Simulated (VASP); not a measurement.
# KBr (I4/mmm) in VASP: notebook, part 2 of 2

VASP 6.6.1. Earlier steps stand in the parts before.

### Step 4. Single point, PBE (strain +0.1000 x Voigt [1, 1, 0, 0, 0, 0])

INCAR

```
SYSTEM = KBr
PREC     = Accurate       ! precision mode
ENCUT    = 520            ! plane-wave cutoff, eV
EDIFF    = 1E-7           ! SCF threshold, eV
ISMEAR   = 0              ! smearing method
SIGMA    = 0.05           ! smearing width, eV
LREAL    = .False.        ! projectors in reciprocal space
LASPH    = .True.         ! aspherical terms in the spheres
NELM     = 80             ! most SCF steps
ALGO     = Normal         ! electronic algorithm
ISIF     = 2              ! what is computed and relaxed
LWAVE    = .False.        ! write WAVECAR
LCHARG   = .True.         ! write CHGCAR
GGA      = PE             ! functional
LELF     = .True.         ! ELF
LVHAR    = .True.       
NBANDS   = 15             ! bands
```

KPOINTS

```
regular mesh
0
Gamma
  6 6 6
  0 0 0
```

POSCAR

```
KBr
1.0
    0.0000000000      3.6217500000      3.2925000000
    3.6217500000      0.0000000000      3.2925000000
    3.6217500000      3.6217500000      0.0000000000
K Br
1 1
Direct
    0.0000000000      0.0000000000      0.0000000000
    0.5000000000      0.5000000000      0.5000000000
```

Potentials or basis: VASP PAW PBE potentials, release 64 (K_sv, Br).

Launch:

```
cat potpaw_PBE.64/K_sv/POTCAR potpaw_PBE.64/Br/POTCAR > POTCAR
mpirun -np 1 vasp_std > vasp.out
```

OUTCAR:

```text
SYSTEM = KBr
   PREC = Accurate
   ENCUT = 520
   EDIFF = 1E-7
   ISMEAR = 0
   LREAL = .False.
   LASPH = .True.
   NELM = 80
   ISIF = 2
   GGA = PE

 ion  position               nearest neighbor table
   1  0.000  0.000  0.000-   2 3.29   2 3.29
   2  0.500  0.500  0.500-   1 3.29   1 3.29

  LATTYP: Found a body centered tetragonal cell.
 ALAT       =     5.1219279695
 C/A-ratio  =     1.2856486931

  Lattice vectors:

 A1 = (   0.0000000000,  -3.6217500000,  -3.2925000000)
 A2 = (   0.0000000000,   3.6217500000,  -3.2925000000)
 A3 = (   3.6217500000,   0.0000000000,   3.2925000000)

Analysis of symmetry for initial positions (statically):
=====================================================================
 Subroutine PRICEL returns:
 Original cell was already a primitive cell.

 Routine SETGRP: Setting up the symmetry group for a
 body centered tetragonal supercell.

 Subroutine GETGRP returns: Found 16 space group operations
 (whereof 16 operations were pure point group operations)
 out of a pool of 16 trial point group operations.

The static configuration has the point symmetry D_4h.

Analysis of symmetry for dynamics (positions and initial velocities):
=====================================================================
 Subroutine PRICEL returns:
 Original cell was already a primitive cell.

 Routine SETGRP: Setting up the symmetry group for a
 body centered tetragonal supercell.

 Subroutine GETGRP returns: Found 16 space group operations
 (whereof 16 operations were pure point group operations)
 out of a pool of 16 trial point group operations.

The dynamic configuration has the point symmetry D_4h.

 Subroutine INISYM returns: Found 16 space group operations
 (whereof 16 operations are pure point group operations),
 and found     1 'primitive' translations

----------------------------------------------------------------------------------------

[... 121 lines left out ...]
   LEPSILON=     F    determine dielectric tensor
   LRPA    =     F    only Hartree local field effects (RPA)
 non-spin polarized calculation
 Gauss-broadening in eV      SIGMA  =   0.05
  energy-cutoff  :      520.00
  volume of cell :       86.38
 maximum number of plane-waves:      2365
   NGX = 19   NGY = 19   NGZ = 19

 number of electron      15.9999999 magnetization

 Free energy of the ion-electron system (eV)
  ---------------------------------------------------
  ext. energy  EPLUGINS =         0.00000000
  ---------------------------------------------------
  free energy    TOTEN  =        -6.15335529 eV

  energy without entropy =       -6.15335529  energy(sigma->0) =       -6.15335529

 E-fermi :  -2.0597     XC(G=0):  -6.6553

 val. band max:       -2.3701180122   @ k =   0.0000   0.0000   0.0000
 cond. band min:       1.6182696402   @ k =   0.0000   0.0000   0.0000
 fundamental gap:      3.9883876523
 Fermi energy:        -2.0597495076

 k-point     1 :       0.0000    0.0000    0.0000
  band No.  band energies     occupation
      1     -30.5635      2.00000
      2     -14.4889      2.00000
      3     -14.0377      2.00000
      4     -14.0377      2.00000
      5     -14.0201      2.00000
      6      -2.3830      2.00000
      7      -2.3701      2.00000
      8      -2.3701      2.00000
      9       1.6183      0.00000
     10       4.9924      0.00000
     11       4.9924      0.00000
     12       5.4831      0.00000
     13       5.6531      0.00000
     14       6.0787      0.00000
[... 401 lines left out ...]
      2     -14.5207      2.00000
      3     -14.0658      2.00000
      4     -14.0440      2.00000
      5     -13.9563      2.00000
      6      -2.9856      2.00000
      7      -2.7002      2.00000
      8      -2.5597      2.00000
      9       3.9819      0.00000
     10       4.3321      0.00000
     11       5.7598      0.00000
     12       6.5902      0.00000
     13       6.8251      0.00000
     14       7.4648      0.00000
     15       7.7054      0.00000

 [... further k-points ...]

------------------------ aborting loop because EDIFF is reached ----------------------------------------

  FORCE on cell =-STRESS in cart. coord.  units (eV):
  Direction    XX          YY          ZZ          XY          YZ          ZX
  --------------------------------------------------------------------------------------
  -------------------------------------------------------------------------------------
  Total       -0.8165910     -0.8165910     -0.0868662      0.0000000      0.0000000     -0.0000000
  in kB      -15.1468553    -15.1468553     -1.6112711      0.0000000      0.0000000     -0.0000000
  external PRESSURE =     -10.6349939 kB  Pullay stress =       0.0000000 kB

 VOLUME and BASIS-vectors are now :
 -----------------------------------------------------------------------------
  energy-cutoff  :      520.00
  volume of cell :       86.38
      direct lattice vectors                 reciprocal lattice vectors
     0.000000000  3.621750000  3.292500000    -0.138054808  0.138054808  0.151860289
     3.621750000  0.000000000  3.292500000     0.138054808 -0.138054808  0.151860289
     3.621750000  3.621750000  0.000000000     0.138054808  0.138054808 -0.151860289

 POSITION                                       TOTAL-FORCE (eV/Angst)
 -----------------------------------------------------------------------------------
      0.00000      0.00000      0.00000        -0.000000      0.000000     -0.000000
      3.62175      3.62175      3.29250         0.000000     -0.000000      0.000000
 -----------------------------------------------------------------------------------
    total drift:                                0.000000      0.000000      0.000000

  FREE ENERGIE OF THE ION-ELECTRON SYSTEM (eV)
  ---------------------------------------------------
  free  energy   TOTEN  =        -6.1533552919 eV

  energy  without entropy=       -6.1533552919  energy(sigma->0) =       -6.15335529
```

Wall time 18 s (1 thread of Intel Xeon 6975P-C (Granite Rapids), shared host); peak memory 0.23 GiB.

What came out:

```yaml
Free_energy: -6.1534 eV
Pressure: -1.1 GPa
Band_gap_on_the_k_mesh: 3.99 eV
```

Levels at points of the mesh, in eV from the valence-band top:
```tsv
k point	band 6	band 7	band 8	band 9	band 10	band 11
(0.00, 0.00, 0.00)	-0.01	0.00	0.00	3.99	7.36	7.36
(0.50, 0.00, 0.00)	-0.88	-0.23	-0.22	6.18	7.47	9.14
(0.50, 0.50, 0.00)	-0.59	-0.28	-0.28	5.91	6.70	8.89
(0.50, 0.00, 0.50)	-0.65	-0.24	-0.15	6.05	6.50	8.34
```

Caveat: the cell differs from its parent crystal (strain +0.1000 x Voigt [1, 1, 0, 0, 0, 0]).

### Step 5. Summary

| cell | gap on the mesh (eV) | pressure (GPa) |
| --- | --- | --- |
| a = 4.834, b = 4.834, c = 5.006 Å, angles 58.8, 58.8, 62.4°, 2 atoms | 4.09 | -0.8 |
| a = 4.864, b = 4.864, c = 5.064 Å, angles 58.6, 58.6, 62.7°, 2 atoms | 4.04 | -0.9 |
| a = 4.895, b = 4.895, c = 5.122 Å, angles 58.5, 58.5, 63.1°, 2 atoms | 3.99 | -1.1 |

Alike in all rows: task single point; level PBE; potentials or basis VASP PAW PBE potentials, release 64 (K_sv, Br); no spin polarisation; k mesh 6 × 6 × 6; cutoff (eV) 520; smearing gaussian 0.05 eV.

Absolute energies hang on the potentials; compare differences alone.
